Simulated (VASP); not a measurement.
# HfB5C2 (P-3m1) in VASP: single point with PBE

Aim: the single point of HfB5C2 with PBE.

All numbers are computed with VASP 6.6.1; they aren't measurements. Logs are shortened: lines on timing, memory, paths and dates and some standing lists are left out, and cuts for length are marked.

## (1) The cell of the first run

Symmetry: P-3m1, No. 164, trigonal system. Conventional cell: a = 3.103 Å, b = 3.103 Å, c = 8.378 Å, α = 90.00°, β = 90.00°, γ = 120.00°. Within 3.2 Å of Hf (site symmetry -3m) lie 6 C at 2.24 Å and 6 Hf at 3.10 Å. B (site symmetry 3m) has 1 C at 1.53 Å and 3 B at 1.80 Å within 2.0 Å. B (site symmetry 3m) has 7 B at 1.80 to 2.49 Å and 3 C at 2.43 Å within 2.5 Å. Within 2.8 Å of B (site symmetry -3m) lie 12 B at 2.15 to 2.22 Å. Within 2.0 Å of C (site symmetry 3m) lie 1 B at 1.53 Å.

## (2) Single point, PBE

The input, INCAR:

```
  PREC = Accurate
  ENCUT = 600
  EDIFF = 1E-6
  ISMEAR = 0
  SIGMA = 0.2
  LREAL = False
  LASPH = True
  NELM = 120
  ALGO = Normal
  ISIF = 2
  LWAVE = False
  LCHARG = False
  GGA = PE
  NBANDS = 26
  GGA_COMPAT = False
```

The input, KPOINTS:

```
regular mesh
0
Gamma
  6 6 2
```

The input, POSCAR:

```
HfB5C2
1.0
    3.1028566036      0.0000000000      0.0000000000
   -1.5514283018      2.6871526430      0.0000000000
    0.0000000000      0.0000000000      8.3782627711
Hf B C
1 5 2
Direct
    0.0000000000      0.0000000000      0.0000000000
    0.6666666667      0.3333333333      0.6556550050
    0.3333333333      0.6666666667      0.6418289859
    0.3333333333      0.6666666667      0.3443449950
    0.6666666667      0.3333333333      0.3581710141
    0.0000000000      0.0000000000      0.5000000000
    0.6666666667      0.3333333333      0.8385999549
    0.3333333333      0.6666666667      0.1614000451
```

Potentials or basis: VASP PAW PBE potentials, release 64 (Hf_pv, B, C).

On the command line:

```bash
$ cat potpaw_PBE.64/Hf_pv/POTCAR potpaw_PBE.64/B/POTCAR potpaw_PBE.64/C/POTCAR > POTCAR
$ mpirun -np 1 vasp_std > vasp.out
```

OUTCAR:

```text
PREC = Accurate
   ENCUT = 600
   EDIFF = 1E-6
   ISMEAR = 0
   LREAL = False
   LASPH = True
   NELM = 120
   ISIF = 2
   GGA = PE

 ion  position               nearest neighbor table
   1  0.000  0.000  0.000-   7 2.24   8 2.24   8 2.24   7 2.24   7 2.24   8 2.24
   2  0.667  0.333  0.656-   7 1.53   3 1.80   3 1.80   3 1.80
   3  0.333  0.667  0.642-   2 1.80   2 1.80   2 1.80   6 2.15   6 2.15   6 2.15
   4  0.333  0.667  0.344-   8 1.53   5 1.80   5 1.80   5 1.80
   5  0.667  0.333  0.358-   4 1.80   4 1.80   4 1.80   6 2.15   6 2.15   6 2.15
   6  0.000  0.000  0.500-   3 2.15   5 2.15   3 2.15   5 2.15   5 2.15   3 2.15
   7  0.667  0.333  0.839-   2 1.53   1 2.24   1 2.24   1 2.24
   8  0.333  0.667  0.161-   4 1.53   1 2.24   1 2.24   1 2.24

  LATTYP: Found a hexagonal cell.
 ALAT       =     3.1028566036
 C/A-ratio  =     2.7001772371

  Lattice vectors:

 A1 = (   3.1028566036,   0.0000000000,   0.0000000000)
 A2 = (  -1.5514283018,   2.6871526430,   0.0000000000)
 A3 = (   0.0000000000,   0.0000000000,   8.3782627711)

Analysis of symmetry for initial positions (statically):
=====================================================================
 Subroutine PRICEL returns:
 Original cell was already a primitive cell.

 Routine SETGRP: Setting up the symmetry group for a
 hexagonal supercell.

 Subroutine GETGRP returns: Found 12 space group operations
 (whereof 12 operations were pure point group operations)
 out of a pool of 24 trial point group operations.

The static configuration has the point symmetry D_3d.

Analysis of symmetry for dynamics (positions and initial velocities):
=====================================================================
 Subroutine PRICEL returns:
 Original cell was already a primitive cell.

 Routine SETGRP: Setting up the symmetry group for a
 hexagonal supercell.

 Subroutine GETGRP returns: Found 12 space group operations
 (whereof 12 operations were pure point group operations)
 out of a pool of 24 trial point group operations.

The dynamic configuration has the point symmetry D_3d.

 Subroutine INISYM returns: Found 12 space group operations
 (whereof 12 operations are pure point group operations),
 and found     1 'primitive' translations

----------------------------------------------------------------------------------------

                                     Primitive cell

  volume of cell :      69.8567

  direct lattice vectors                    reciprocal lattice vectors
     3.102856604  0.000000000  0.000000000     0.322283666  0.186070561  0.000000000
    -1.551428302  2.687152643  0.000000000     0.000000000  0.372141122  0.000000000
     0.000000000  0.000000000  8.378262771     0.000000000  0.000000000  0.119356486

  length of vectors
     3.102856604  3.102856604  8.378262771     0.372141122  0.372141122  0.119356486

  position of ions in fractional coordinates (direct lattice)
     0.000000000  0.000000000  0.000000000
     0.666666667  0.333333333  0.655655005
     0.333333333  0.666666667  0.641828986
     0.333333333  0.666666667  0.344344995
     0.666666667  0.333333333  0.358171014
     0.000000000  0.000000000  0.500000000
     0.666666667  0.333333333  0.838599955
     0.333333333  0.666666667  0.161400045

  ion indices of the primitive-cell ions
   primitive index   ion index
                 1           1
                 2           2
                 3           3
                 4           4
                 5           5
                 6           6
                 7           7
                 8           8

----------------------------------------------------------------------------------------

 KPOINTS: regular mesh

Automatic generation of k-mesh.
 Grid dimensions read from file:
 generate k-points for:    6    6    2

 Generating k-lattice:

  Cartesian coordinates                     Fractional coordinates (reciprocal lattice)
     0.053713944  0.031011760  0.000000000     0.166666667  0.000000000  0.000000000
     0.000000000  0.062023520  0.000000000     0.000000000  0.166666667  0.000000000
     0.000000000  0.000000000  0.059678243     0.000000000  0.000000000  0.500000000

  Length of vectors
     0.062023520  0.062023520  0.059678243

  Shift w.r.t. Gamma in fractional coordinates (k-lattice)
     0.000000000  0.000000000  0.000000000

 Subroutine IBZKPT returns following result:
 ===========================================

 Found     14 irreducible k-points:

 Following reciprocal coordinates:
            Coordinates               Weight
  0.000000  0.000000  0.000000      1.000000
  0.166667 -0.000000  0.000000      6.000000
  0.333333 -0.000000  0.000000      6.000000
  0.500000 -0.000000  0.000000      3.000000
  0.166667  0.166667  0.000000      6.000000
  0.333333  0.166667  0.000000     12.000000
  0.333333  0.333333  0.000000      2.000000
  0.000000  0.000000  0.500000      1.000000
  0.166667 -0.000000  0.500000      6.000000
  0.333333 -0.000000  0.500000      6.000000
  0.500000 -0.000000  0.500000      3.000000
  0.166667  0.166667  0.500000      6.000000
  0.333333  0.166667  0.500000     12.000000
  0.333333  0.333333  0.500000      2.000000
   k-points           NKPTS =     14   k-points in BZ     NKDIM =     14   number of bands    NBANDS=     26
   number of dos      NEDOS =    301   number of ions     NIONS =      8
   total plane-waves  NPLWV =  54880
   dimension x,y,z NGX =    28 NGY =   28 NGZ =   70
   dimension x,y,z NGXF=    56 NGYF=   56 NGZF=  140
   ions per type =               1   5   2
   NGX,Y,Z   is equivalent  to a cutoff of  15.00, 15.00, 13.89 a.u.
   NGXF,Y,Z  is equivalent  to a cutoff of  30.00, 30.00, 27.78 a.u.
 SYSTEM =  unknown system
   PREC   = accura    normal or accurate (medium, high low for compatibility)
   ISTART =      0    job   : 0-new  1-cont  2-samecut
   ICHARG =      2    charge: 1-file 2-atom 10-const
   ISPIN  =      1    spin polarized calculation?
   LNONCOLLINEAR =      F non collinear calculations
   LSORBIT =      F    spin-orbit coupling
   LASPH  =      T    aspherical Exc in radial PAW
   ENCUT  =  600.0 eV  44.10 Ry    6.64 a.u.   6.20  6.20 16.73*2*pi/ulx,y,z
   NELM   =    120;   NELMIN=  2; NELMDL= -5     # of ELM steps
   EDIFF  = 0.1E-05   stopping-criterion for ELM
   LREAL  =      F    real-space projection
   EDIFFG = 0.1E-04   stopping-criterion for IOM
   NSW    =      0    number of steps for IOM
   IBRION =     -1    ionic relax: 0-MD 1-quasi-New 2-CG
   NFREE  =      0    steps in history (QN), initial steepest desc. (CG)
   ISIF   =      2    stress and relaxation
   ISYM   =      2    0-nonsym 1-usesym 2-fastsym
   POTIM  = 0.5000    time-step for ionic-motion
   TEBEG  =    0.0;   TEEND  =   0.0 temperature during run
   PSTRESS=    0.0 pullay stress
   NELECT =      33.0000    total number of electrons
   NUPDOWN=      -1.0000    fix difference up-down
   EMIN   =  10.00;   EMAX   =-10.00  energy-range for DOS
   EFERMI =   0.00;   METHOD = LEGACY
   ISMEAR =     0;   SIGMA  =   0.20  broadening in eV -4-tet -1-fermi 0-gaus
   EFERMI_NEDOS =   21; number of points for ismear=-14 and -15
   IALGO  =     38    algorithm
   IMIX   =      4    mixing-type and parameters
     AMIX     =   0.40;   BMIX     =  1.00
     AMIX_MAG =   1.60;   BMIX_MAG =  1.00
  volume/ion in A,a.u.               =       8.73        58.93
  Fermi-wavevector in a.u.,A,eV,Ry     =   1.275000  2.409400 22.117966  1.625625
  Thomas-Fermi vector in A             =   2.407737
   LORBIT       =      0    0 simple, 1 ext, 2 COOP (PROOUT), +10 PAW based schemes
   GGA     = PE    functional components
   LHFCALC =     F    Hartree Fock is set to
   AEXX    =    0.0000 exact exchange contribution
   IVDW    =     0    specifies the selected vdW correction
   LEPSILON=     F    determine dielectric tensor
   LRPA    =     F    only Hartree local field effects (RPA)
 non-spin polarized calculation
 Gauss-broadening in eV      SIGMA  =   0.20
  energy-cutoff  :      600.00
  volume of cell :       69.86
 maximum number of plane-waves:      2362
 NGX is ok and might be reduce to    28

 number of electron      33.0000002 magnetization

 Free energy of the ion-electron system (eV)
  ---------------------------------------------------
  ext. energy  EPLUGINS =         0.00000000
  ---------------------------------------------------
  free energy    TOTEN  =       -55.37443948 eV

  energy without entropy =      -55.34686511  energy(sigma->0) =      -55.36065229

 E-fermi :   6.6559     XC(G=0): -11.9437

 val. band max:        6.6023574743   @ k =   0.5000  -0.0000   0.0000
 cond. band min:       6.7559739789   @ k =   0.3333  -0.0000   0.5000
 fundamental gap:      0.1536165046
 Fermi energy:         6.6558694759

 k-point     1 :       0.0000    0.0000    0.0000
  band No.  band energies     occupation
      1     -23.4328      2.00000
      2     -22.9255      2.00000
      3     -22.9255      2.00000
      4      -9.3146      2.00000
      5      -7.3424      2.00000
      6      -6.0879      2.00000
[... 18 lines left out ...]
     25      11.4102      0.00000
     26      12.3181      0.00000

 k-point     2 :       0.1667   -0.0000    0.0000
  band No.  band energies     occupation
      1     -23.3880      2.00000
      2     -23.1601      2.00000
      3     -22.9762      2.00000
      4      -8.8536      2.00000
      5      -6.9940      2.00000
      6      -5.5825      2.00000
[... 18 lines left out ...]
     25      11.8736      0.00000
     26      12.4340      0.00000

 k-point     3 :       0.3333   -0.0000    0.0000
  band No.  band energies     occupation
      1     -23.6022      2.00000
      2     -23.2960      2.00000
      3     -23.0759      2.00000
      4      -7.5111      2.00000
      5      -6.0768      2.00000
      6      -4.4242      2.00000
[... 18 lines left out ...]
     25      12.5346      0.00000
     26      12.7906      0.00000

 k-point     4 :       0.5000   -0.0000    0.0000
  band No.  band energies     occupation
      1     -23.8105      2.00000
      2     -23.2497      2.00000
      3     -23.1250      2.00000
      4      -5.7167      2.00000
      5      -5.6580      2.00000
      6      -4.3546      2.00000
[... 18 lines left out ...]
     25      13.3836      0.00000
     26      13.9217      0.00000

 k-point     5 :       0.1667    0.1667    0.0000
  band No.  band energies     occupation
      1     -23.4516      2.00000
      2     -23.3201      2.00000
      3     -23.0970      2.00000
      4      -7.9502      2.00000
      5      -6.3469      2.00000
      6      -4.7397      2.00000
[... 18 lines left out ...]
     25      12.6327      0.00000
     26      13.5220      0.00000

 k-point     6 :       0.3333    0.1667    0.0000
  band No.  band energies     occupation
      1     -23.7002      2.00000
      2     -23.2551      2.00000
      3     -23.2426      2.00000
      4      -6.2637      2.00000
      5      -5.4164      2.00000
      6      -3.8522      2.00000
[... 137 lines left out ...]
 k-point    11 :       0.5000   -0.0000    0.5000
  band No.  band energies     occupation
      1     -23.8105      2.00000
      2     -23.2497      2.00000
      3     -23.1250      2.00000
      4      -5.9584      2.00000
      5      -5.3062      2.00000
      6      -4.1612      2.00000
[... 18 lines left out ...]
     25      13.3874      0.00000
     26      13.8082      0.00000

 k-point    12 :       0.1667    0.1667    0.5000
  band No.  band energies     occupation
      1     -23.4516      2.00000
      2     -23.3201      2.00000
      3     -23.0970      2.00000
      4      -7.8983      2.00000
      5      -6.5447      2.00000
      6      -4.4438      2.00000
[... 18 lines left out ...]
     25      12.6085      0.00000
     26      13.6114      0.00000

 k-point    13 :       0.3333    0.1667    0.5000
  band No.  band energies     occupation
      1     -23.7001      2.00000
      2     -23.2551      2.00000
      3     -23.2426      2.00000
      4      -6.2939      2.00000
      5      -5.3072      2.00000
      6      -4.0092      2.00000
[... 18 lines left out ...]
     25      13.5513      0.00000
     26      13.8560      0.00000

 k-point    14 :       0.3333    0.3333    0.5000
  band No.  band energies     occupation
      1     -23.5439      2.00000
      2     -23.5439      2.00000
      3     -23.2274      2.00000
      4      -5.0658      2.00000
      5      -5.0658      2.00000
      6      -3.1785      2.00000
[... 18 lines left out ...]
     25      13.7989      0.00000
     26      13.7989      0.00000

------------------------ aborting loop because EDIFF is reached ----------------------------------------

  FORCE on cell =-STRESS in cart. coord.  units (eV):
  Direction    XX          YY          ZZ          XY          YZ          ZX
  --------------------------------------------------------------------------------------
  -------------------------------------------------------------------------------------
  Total       -0.1533185     -0.1533185     -0.3889298      0.0000000      0.0000000     -0.0000000
  in kB       -3.5163901     -3.5163901     -8.9201823      0.0000000      0.0000000     -0.0000000
  external PRESSURE =      -5.3176541 kB  Pullay stress =       0.0000000 kB

 VOLUME and BASIS-vectors are now :
 -----------------------------------------------------------------------------
  energy-cutoff  :      600.00
  volume of cell :       69.86
      direct lattice vectors                 reciprocal lattice vectors
     3.102856604  0.000000000  0.000000000     0.322283666  0.186070561  0.000000000
    -1.551428302  2.687152643  0.000000000     0.000000000  0.372141122  0.000000000
     0.000000000  0.000000000  8.378262771     0.000000000  0.000000000  0.119356486

 POSITION                                       TOTAL-FORCE (eV/Angst)
 -----------------------------------------------------------------------------------
      0.00000      0.00000      0.00000        -0.000000      0.000000      0.000000
      1.55143      0.89572      5.49325         0.000000      0.000000     -0.051460
     -0.00000      1.79144      5.37741         0.000000     -0.000000      0.023431
     -0.00000      1.79144      2.88501        -0.000000      0.000000      0.051460
      1.55143      0.89572      3.00085        -0.000000      0.000000     -0.023431
      0.00000      0.00000      4.18913        -0.000000      0.000000      0.000000
      1.55143      0.89572      7.02601         0.000000     -0.000000     -0.013700
     -0.00000      1.79144      1.35225        -0.000000      0.000000      0.013700
 -----------------------------------------------------------------------------------
    total drift:                                0.000000      0.000000      0.000000

  FREE ENERGIE OF THE ION-ELECTRON SYSTEM (eV)
  ---------------------------------------------------
  free  energy   TOTEN  =       -55.3744394784 eV

  energy  without entropy=      -55.3468651059  energy(sigma->0) =      -55.36065229
```

Run time: 50 s. Hardware: 1 thread of Intel Xeon 8481C, shared host; peak memory 0.23 GiB.

Results:

| Quantity | Value |
| --- | --- |
| Free energy | -55.3744 eV |
| Pressure | -0.5 GPa |
| Largest force | 0.051 eV/Å |
| Band gap on the k mesh | zero (an odd number of electrons rules out a gap without spin polarisation) |

Forces on the atoms (eV/Å):
```
Hf   0.000  0.000  0.000
B    0.000  0.000 -0.051
B    0.000  0.000  0.023
B    0.000  0.000  0.051
B    0.000  0.000 -0.023
B    0.000  0.000  0.000
C    0.000  0.000 -0.014
C    0.000  0.000  0.014
```

Levels at points of the mesh, in eV from the Fermi level:
```csv
k point,band 13,band 14,band 15,band 16,band 17,band 18,band 19,band 20,band 21,band 22
"(0.00, 0.00, 0.00)",-1.53,-0.80,-0.80,-0.23,-0.23,0.24,2.52,2.52,2.55,3.15
"(0.50, 0.00, 0.00)",-3.92,-3.84,-2.66,-0.66,-0.05,0.12,0.46,1.77,1.85,4.80
"(0.00, 0.00, 0.50)",-2.24,-0.36,-0.36,0.23,0.23,1.69,1.69,1.78,1.90,3.36
"(0.50, 0.00, 0.50)",-3.75,-3.67,-1.70,-1.65,-0.39,0.14,1.07,1.35,2.50,4.62
```

Caveat: the k points lie up to 0.39 Å⁻¹ apart, too coarse for converged energies and pressures of a metal; spin-orbit coupling is left out, which moves the levels of the heavy elements; an odd number of electrons without spin polarisation forces a metal; a magnetic or distorted state may lie lower.

The gap in the log of VASP goes by the Fermi energy; the results here count the filled bands.